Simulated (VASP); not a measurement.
# CaSe (P6_3/mmc) in VASP: single point with HSE06

Aim: the single point of CaSe with HSE06.

Everything below comes from runs of VASP 6.6.1. Logs are shortened: lines on timing, memory, paths and dates and some standing lists are left out, and cuts for length are marked.

**1. The cell of the first run**

It takes space group P6_3/mmc (No. 194, hexagonal). The conventional cell has a = 5.006 Å, b = 5.006 Å, c = 5.876 Å, α = 90.00°, β = 90.00°, γ = 120.00°. Ca (site symmetry -6m2) has 5 Se at 2.89 to 2.94 Å within 3.8 Å. Within 3.8 Å of Se (site symmetry -6m2) lie 5 Ca at 2.89 to 2.94 Å.

**2. Single point, HSE06**

The input, POSCAR:

```
CaSe
1.0
    5.0056779906      0.0000000000      0.0000000000
   -2.5028389953      4.3350443030      0.0000000000
    0.0000000000      0.0000000000      5.8755389763
Ca Se
2 2
Direct
    0.3333333333      0.6666666667      0.2500000000
    0.6666666667      0.3333333333      0.7500000000
    0.6666666667      0.3333333333      0.2500000000
    0.3333333333      0.6666666667      0.7500000000
```

The input, INCAR.step1:

```
SYSTEM = CaSe
  ALGO = Normal
  EDIFF = 1E-5
  ENCUT = 400
  GGA = PE
  GGA_COMPAT = .FALSE.
  ISIF = 2
  ISMEAR = 0
  LASPH = .TRUE.
  LCHARG = .FALSE.
  LREAL = .FALSE.
  LWAVE = .TRUE.
  NBANDS = 24
  NELM = 120
  PREC = Accurate
  SIGMA = 0.01
```

The input, INCAR.step2:

```
SYSTEM = CaSe
  ALGO = Normal
  EDIFF = 1E-6
  ENCUT = 400
  GGA = PE
  GGA_COMPAT = .FALSE.
  HFSCREEN = 0.2079
  ISIF = 2
  ISMEAR = 0
  ISTART = 1
  LASPH = .TRUE.
  LCHARG = .FALSE.
  LHFCALC = .TRUE.
  LREAL = .FALSE.
  LWAVE = .FALSE.
  NBANDS = 24
  NELM = 120
  PREC = Accurate
  PRECFOCK = Normal
  SIGMA = 0.01
```

The input, KPOINTS:

```
k-points
0
G
  6 6 2
  0 0 0
```

Potentials or basis: VASP PAW PBE potentials, release 64 (Ca_sv, Se).

Launch:

```sh
$ cat potpaw_PBE.64/Ca_sv/POTCAR potpaw_PBE.64/Se/POTCAR > POTCAR
$ cp INCAR.step1 INCAR
$ mpirun -np 1 vasp_std > vasp.out
$ cp INCAR.step2 INCAR
$ mpirun -np 1 vasp_std > vasp.out
```

OUTCAR:

```text
SYSTEM = CaSe
   EDIFF = 1E-6
   ENCUT = 400
   GGA = PE
   HFSCREEN = 0.2079
   ISIF = 2
   ISMEAR = 0
   ISTART = 1
   LASPH = .TRUE.
   LHFCALC = .TRUE.
   LREAL = .FALSE.
   NELM = 120
   PREC = Accurate
   PRECFOCK = Normal

 ion  position               nearest neighbor table
   1  0.333  0.667  0.250-   3 2.89   3 2.89   3 2.89   4 2.94   4 2.94
   2  0.667  0.333  0.750-   4 2.89   4 2.89   4 2.89   3 2.94   3 2.94
   3  0.667  0.333  0.250-   1 2.89   1 2.89   1 2.89   2 2.94   2 2.94
   4  0.333  0.667  0.750-   2 2.89   2 2.89   2 2.89   1 2.94   1 2.94

  LATTYP: Found a hexagonal cell.
 ALAT       =     5.0056779906
 C/A-ratio  =     1.1737748587

  Lattice vectors:

 A1 = (   5.0056779906,   0.0000000000,   0.0000000000)
 A2 = (  -2.5028389953,   4.3350443030,   0.0000000000)
 A3 = (   0.0000000000,   0.0000000000,   5.8755389763)

Analysis of symmetry for initial positions (statically):
=====================================================================
 Subroutine PRICEL returns:
 Original cell was already a primitive cell.

 Routine SETGRP: Setting up the symmetry group for a
 hexagonal supercell.

 Subroutine GETGRP returns: Found 24 space group operations
 (whereof 12 operations were pure point group operations)
 out of a pool of 24 trial point group operations.

The static configuration has the point symmetry D_3d.
 The point group associated with its full space group is D_6h.

Analysis of symmetry for dynamics (positions and initial velocities):
=====================================================================
 Subroutine PRICEL returns:
 Original cell was already a primitive cell.

 Routine SETGRP: Setting up the symmetry group for a
 hexagonal supercell.

 Subroutine GETGRP returns: Found 24 space group operations
 (whereof 12 operations were pure point group operations)
 out of a pool of 24 trial point group operations.

The dynamic configuration has the point symmetry D_3d.
 The point group associated with its full space group is D_6h.

 Subroutine INISYM returns: Found 24 space group operations
 (whereof 12 operations are pure point group operations),
 and found     1 'primitive' translations

----------------------------------------------------------------------------------------

                                     Primitive cell

  volume of cell :     127.4982

  direct lattice vectors                    reciprocal lattice vectors
     5.005677991  0.000000000  0.000000000     0.199773138  0.115339075  0.000000000
    -2.502838995  4.335044303  0.000000000     0.000000000  0.230678150  0.000000000
     0.000000000  0.000000000  5.875538976     0.000000000  0.000000000  0.170197152

  length of vectors
     5.005677991  5.005677991  5.875538976     0.230678150  0.230678150  0.170197152

  position of ions in fractional coordinates (direct lattice)
     0.333333333  0.666666667  0.250000000
     0.666666667  0.333333333  0.750000000
     0.666666667  0.333333333  0.250000000
     0.333333333  0.666666667  0.750000000

  ion indices of the primitive-cell ions
   primitive index   ion index
                 1           1
                 2           2
                 3           3
                 4           4

----------------------------------------------------------------------------------------

 KPOINTS: k-points

Automatic generation of k-mesh.
 Grid dimensions read from file:
 generate k-points for:    6    6    2

 Generating k-lattice:

  Cartesian coordinates                     Fractional coordinates (reciprocal lattice)
     0.033295523  0.019223179  0.000000000     0.166666667  0.000000000  0.000000000
     0.000000000  0.038446358  0.000000000     0.000000000  0.166666667  0.000000000
     0.000000000  0.000000000  0.085098576     0.000000000  0.000000000  0.500000000

  Length of vectors
     0.038446358  0.038446358  0.085098576

  Shift w.r.t. Gamma in fractional coordinates (k-lattice)
     0.000000000  0.000000000  0.000000000

 Subroutine IBZKPT returns following result:
 ===========================================

 Found     14 irreducible k-points:

 Following reciprocal coordinates:
            Coordinates               Weight
  0.000000  0.000000  0.000000      1.000000
  0.166667  0.000000  0.000000      6.000000
  0.333333  0.000000  0.000000      6.000000
  0.500000  0.000000  0.000000      3.000000
  0.166667  0.166667  0.000000      6.000000
  0.333333  0.166667  0.000000     12.000000
  0.333333  0.333333  0.000000      2.000000
  0.000000  0.000000  0.500000      1.000000
  0.166667  0.000000  0.500000      6.000000
  0.333333  0.000000  0.500000      6.000000
  0.500000  0.000000  0.500000      3.000000
  0.166667  0.166667  0.500000      6.000000
  0.333333  0.166667  0.500000     12.000000
  0.333333  0.333333  0.500000      2.000000
   k-points           NKPTS =     14   k-points in BZ     NKDIM =     72   number of bands    NBANDS=     24
   number of dos      NEDOS =    301   number of ions     NIONS =      4
   total plane-waves  NPLWV =  51840
   dimension x,y,z NGX =    36 NGY =   36 NGZ =   40
   dimension x,y,z NGXF=    72 NGYF=   72 NGZF=   80
   ions per type =               2   2
   NGX,Y,Z   is equivalent  to a cutoff of  11.96, 11.96, 11.32 a.u.
   NGXF,Y,Z  is equivalent  to a cutoff of  23.91, 23.91, 22.64 a.u.
 SYSTEM =  CaSe
   PREC   = accura    normal or accurate (medium, high low for compatibility)
   ISTART =      1    job   : 0-new  1-cont  2-samecut
   ICHARG =      0    charge: 1-file 2-atom 10-const
   ISPIN  =      1    spin polarized calculation?
   LNONCOLLINEAR =      F non collinear calculations
   LSORBIT =      F    spin-orbit coupling
   LASPH  =      T    aspherical Exc in radial PAW
   ENCUT  =  400.0 eV  29.40 Ry    5.42 a.u.   8.16  8.16  9.58*2*pi/ulx,y,z
   NELM   =    120;   NELMIN=  2; NELMDL=  0     # of ELM steps
   EDIFF  = 0.1E-05   stopping-criterion for ELM
   LREAL  =      F    real-space projection
   EDIFFG = 0.1E-04   stopping-criterion for IOM
   NSW    =      0    number of steps for IOM
   IBRION =     -1    ionic relax: 0-MD 1-quasi-New 2-CG
   NFREE  =      0    steps in history (QN), initial steepest desc. (CG)
   ISIF   =      2    stress and relaxation
   ISYM   =      3    0-nonsym 1-usesym 2-fastsym
   POTIM  = 0.5000    time-step for ionic-motion
   TEBEG  =    0.0;   TEEND  =   0.0 temperature during run
   PSTRESS=    0.0 pullay stress
   NELECT =      32.0000    total number of electrons
   NUPDOWN=      -1.0000    fix difference up-down
   EMIN   =  10.00;   EMAX   =-10.00  energy-range for DOS
   EFERMI =   0.00;   METHOD = LEGACY
   ISMEAR =     0;   SIGMA  =   0.01  broadening in eV -4-tet -1-fermi 0-gaus
   EFERMI_NEDOS =   21; number of points for ismear=-14 and -15
   IALGO  =     38    algorithm
   IMIX   =      1    mixing-type and parameters
     AMIX     =   0.40;   BMIX     =  1.00
     AMIX_MAG =   1.60;   BMIX_MAG =  1.00
  volume/ion in A,a.u.               =      31.87       215.10
  Fermi-wavevector in a.u.,A,eV,Ry     =   1.032659  1.951442 14.509032  1.066384
  Thomas-Fermi vector in A             =   2.166867
   LORBIT       =      0    0 simple, 1 ext, 2 COOP (PROOUT), +10 PAW based schemes
   GGA     = PE    functional components
   LHFCALC =     T    Hartree Fock is set to
   PRECFOCK=normal    Normal, Fast or Accurate (Low or Medium for compatibility)
   ENCUT4O =  -1.0   cutoff for four orbital integrals eV
   NKREDX  =     1    reduce k-point grid by
   NKREDY  =     1    reduce k-point grid by
   NKREDZ  =     1    reduce k-point grid by
   AEXX    =    0.2500 exact exchange contribution
   HFSCREEN=    0.2079 screening length (either q_TF or 0.3 A-1)
   HFSCREENC=   0.2079 screening length for correlation (either q_TF or 0.3 A-1)
   ENCUTFOCK=  -1.0 apply spherical cutoff to Coloumb kernel
   IVDW    =     0    specifies the selected vdW correction
   LEPSILON=     F    determine dielectric tensor
   LRPA    =     F    only Hartree local field effects (RPA)
 non-spin polarized calculation
 Gauss-broadening in eV      SIGMA  =   0.01
  energy-cutoff  :      400.00
  volume of cell :      127.50
 maximum number of plane-waves:      2332
 NGX is ok and might be reduce to    36
  NGX = 28; NGY = 28; NGZ = 30

 number of electron      32.0000006 magnetization

 Free energy of the ion-electron system (eV)
  ---------------------------------------------------
  ext. energy  EPLUGINS =         0.00000000
  ---------------------------------------------------
  free energy    TOTEN  =       -20.83229475 eV

  energy without entropy =      -20.83229475  energy(sigma->0) =      -20.83229475

 E-fermi :   0.6777     XC(G=0):  -6.7267

 val. band max:        0.6028833205   @ k =   0.0000   0.0000   0.0000
 cond. band min:       4.0221012730   @ k =   0.0000   0.0000   0.0000
 fundamental gap:      3.4192179525
 Fermi energy:         0.6776904584

 k-point     1 :       0.0000    0.0000    0.0000
  band No.  band energies     occupation
      1     -42.3637      2.00000
      2     -42.3545      2.00000
      3     -21.9455      2.00000
      4     -21.9372      2.00000
      5     -21.9372      2.00000
      6     -21.9049      2.00000
[... 16 lines left out ...]
     23       7.3986      0.00000
     24       7.7787      0.00000

 k-point     2 :       0.1667    0.0000    0.0000
  band No.  band energies     occupation
      1     -42.3631      2.00000
      2     -42.3550      2.00000
      3     -21.9425      2.00000
      4     -21.9403      2.00000
      5     -21.9399      2.00000
      6     -21.9129      2.00000
[... 16 lines left out ...]
     23       7.3563      0.00000
     24       7.4470      0.00000

 k-point     3 :       0.3333    0.0000    0.0000
  band No.  band energies     occupation
      1     -42.3614      2.00000
      2     -42.3561      2.00000
      3     -21.9530      2.00000
      4     -21.9451      2.00000
      5     -21.9291      2.00000
      6     -21.9271      2.00000
[... 16 lines left out ...]
     23       7.0638      0.00000
     24       7.5722      0.00000
[... 244 lines left out ...]
 k-point    13 :       0.3333    0.1667    0.5000
  band No.  band energies     occupation
      1     -42.3587      2.00000
      2     -42.3587      2.00000
      3     -21.9777      2.00000
      4     -21.9777      2.00000
      5     -21.9285      2.00000
      6     -21.9285      2.00000
[... 16 lines left out ...]
     23       7.6036      0.00000
     24       7.6036      0.00000

 k-point    14 :       0.3333    0.3333    0.5000
  band No.  band energies     occupation
      1     -42.3586      2.00000
      2     -42.3586      2.00000
      3     -21.9809      2.00000
      4     -21.9809      2.00000
      5     -21.9316      2.00000
      6     -21.9316      2.00000
[... 16 lines left out ...]
     23       7.7538      0.00000
     24       7.7538      0.00000

------------------------ aborting loop because EDIFF is reached ----------------------------------------

  FORCE on cell =-STRESS in cart. coord.  units (eV):
  Direction    XX          YY          ZZ          XY          YZ          ZX
  --------------------------------------------------------------------------------------
  -------------------------------------------------------------------------------------
  Total        0.2097890      0.2097890      0.5137537      0.0000000      0.0000000      0.0000000
  in kB        2.6362650      2.6362650      6.4559689      0.0000000      0.0000000      0.0000000
  external PRESSURE =       3.9094996 kB  Pullay stress =       0.0000000 kB

 VOLUME and BASIS-vectors are now :
 -----------------------------------------------------------------------------
  energy-cutoff  :      400.00
  volume of cell :      127.50
      direct lattice vectors                 reciprocal lattice vectors
     5.005677991  0.000000000  0.000000000     0.199773138  0.115339075  0.000000000
    -2.502838995  4.335044303  0.000000000     0.000000000  0.230678150  0.000000000
     0.000000000  0.000000000  5.875538976     0.000000000  0.000000000  0.170197152

 POSITION                                       TOTAL-FORCE (eV/Angst)
 -----------------------------------------------------------------------------------
     -0.00000      2.89003      1.46888         0.000000     -0.000000     -0.000000
      2.50284      1.44501      4.40665        -0.000000      0.000000     -0.000000
      2.50284      1.44501      1.46888         0.000000      0.000000     -0.000000
     -0.00000      2.89003      4.40665        -0.000000      0.000000      0.000000
 -----------------------------------------------------------------------------------
    total drift:                               -0.000001     -0.000004     -0.000000

  FREE ENERGIE OF THE ION-ELECTRON SYSTEM (eV)
  ---------------------------------------------------
  free  energy   TOTEN  =       -20.8322947486 eV

  energy  without entropy=      -20.8322947486  energy(sigma->0) =      -20.83229475
```

It took 2.3 h on 1 thread of Intel Xeon 8259CL, shared host; peak memory 0.36 GiB.

What came out:

* Free energy: -20.8323 eV
* Pressure: 0.4 GPa
* Band gap on the k mesh: 3.42 eV

Levels at points of the mesh, in eV from the valence-band top:
```
           k point  band 12  band 13  band 14  band 15  band 16  band 17  band 18  band 19  band 20  band 21
(0.00, 0.00, 0.00)    -1.68    -1.68    -1.10    -1.10     0.00     3.42     4.77     4.77     5.68     5.86
(0.50, 0.00, 0.00)    -1.77    -1.73    -1.55    -1.07    -0.54     4.17     4.28     4.79     5.74     5.94
(0.00, 0.00, 0.50)    -2.07    -1.48    -1.48    -1.48    -1.48     4.73     4.73     6.36     6.36     6.36
(0.50, 0.00, 0.50)    -2.89    -1.32    -1.32    -1.09    -1.09     4.61     4.61     6.04     6.04     6.64
```

Caveat: the k points lie up to 0.53 Å⁻¹ apart; the PAW data sets were made with another functional, which shifts forces and pressure a little. A k mesh can miss the band edges.
